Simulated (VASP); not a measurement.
**BaZrO3: relaxation of cell and atoms with r2SCAN**

BaZrO3:

```
Ba Zr O
1.0
     4.21239    0.00000    0.00000
     0.00000    4.21239    0.00000
     0.00000    0.00000    4.21239
Ba Zr O
1 1 3
Direct
  0.00000 0.00000 0.00000
  0.50000 0.50000 0.50000
  0.50000 0.00000 0.50000
  0.50000 0.50000 0.00000
  0.00000 0.50000 0.50000
```

```json
{"Program": "VASP 6.6.1", "Task": "relaxation of cell and atoms", "Functional": "r2SCAN", "Potentials or basis": "VASP PAW PBE potentials, release 64 (Ba_sv, Zr_sv, O)", "Cutoff": "660 eV", "k mesh": "8 × 8 × 8", "Occupations": "gaussian, width 0.02 eV", "Spin": "no spin polarisation", "Dipole correction": "no", "Further INCAR settings": "ALGO = Normal; EDIFF = 1e-07; IBRION = 2; EDIFFG = -0.002; NSW = 100; ISIF = 3"}
```

* Relaxed volume: 14.95 Å³/atom
* Relaxed cell: a = 4.212 Å, b = 4.212 Å, c = 4.212 Å, α = 90.00°, β = 90.00°, γ = 90.00°
* Space group after relaxing (to 0.1 Å): Pm-3m (No. 221)
* Energy gained by relaxing: 0.0 meV/atom
* Ionic steps: 3
* Pressure after relaxing: 0.0 GPa
* Band gap on the k mesh: 3.67 eV (least direct gap 3.93 eV)

Final structure:
```xyz
5
Lattice="4.2122 0.0000 0.0000 0.0000 4.2122 0.0000 0.0000 0.0000 4.2122" Properties=species:S:1:pos:R:3 pbc="T T T"
Ba    0.0000    0.0000    0.0000
Zr    2.1061    2.1061    2.1061
O     2.1061    0.0000    2.1061
O     2.1061    2.1061    0.0000
O     0.0000    2.1061    2.1061
```

Levels at points of the mesh, in eV from the valence-band top:
| k point | band 17 | band 18 | band 19 | band 20 | band 21 | band 22 | band 23 | band 24 |
| --- | --- | --- | --- | --- | --- | --- | --- | --- |
| (0.00, 0.00, 0.00) | -0.99 | -0.26 | -0.26 | -0.26 | 3.67 | 3.67 | 3.67 | 5.15 |
| (0.50, 0.00, 0.00) | -1.71 | -1.65 | -0.50 | -0.50 | 4.10 | 6.13 | 6.13 | 6.91 |
| (0.50, 0.50, 0.00) | -0.94 | -0.94 | -0.86 | -0.07 | 6.10 | 6.10 | 6.90 | 7.05 |
| (0.50, 0.50, 0.50) | -2.55 | 0.00 | 0.00 | 0.00 | 6.57 | 6.57 | 6.57 | 7.41 |

It took 19 min on 1 thread of Oxide Virtual Turin-like Processor, on a shared host, peak memory 0.27 GiB.

Caveat: the PAW data sets were made with another functional, which shifts forces and pressure a little; spin-orbit coupling is left out, which moves the levels of the heavy elements. A k mesh can miss the band edges.
